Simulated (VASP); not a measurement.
Runs of VASP 6.6.1 on BN. The structure is that of space group F-43m (No. 216), or close to it. The cells are those of the table. 

| cell | smearing | gap on the mesh (eV) | pressure (GPa) |
| --- | --- | --- | --- |
| a = 2.588 Å, angles 60.0°, 2 atoms | gaussian 0.02 eV | 4.42 | (a) |
| a = 2.546 Å, angles 60.0°, 2 atoms | gaussian 0.01 eV | 4.47 | (c) |
| a = 2.484 Å, angles 60.0°, 2 atoms | gaussian 0.02 eV | (b) | 41.9 |
| a = 2.511 Å, angles 60.0°, 2 atoms | gaussian 0.02 eV | 4.51 | 25.9 |
| a = 2.638 Å, angles 60.0°, 2 atoms | gaussian 0.02 eV | 4.35 | -27.5 |

Alike in all rows: level PBE; potentials or basis VASP PAW PBE potentials, release 64 (B, N); no spin polarisation; k mesh 12 × 12 × 12.

Fill in the values left out.

(a) -10.5; (b) 4.55; (c) 7.8.

Caveats: the cell stands under pressure (at least some runs); the cell stands under tension (at least some runs).

A k mesh can miss the band edges.

Run times: 5 timed runs behind this (PBE single point; inputs of 2 atoms) took 7.8 to 11 s of wall time each (median 10 s), on one MPI rank of Intel Xeon (Emerald Rapids) or Intel Xeon 8481C. Launch command: `mpirun -np 1 vasp_std > vasp.out`. The hosts were shared, so the times are rough.
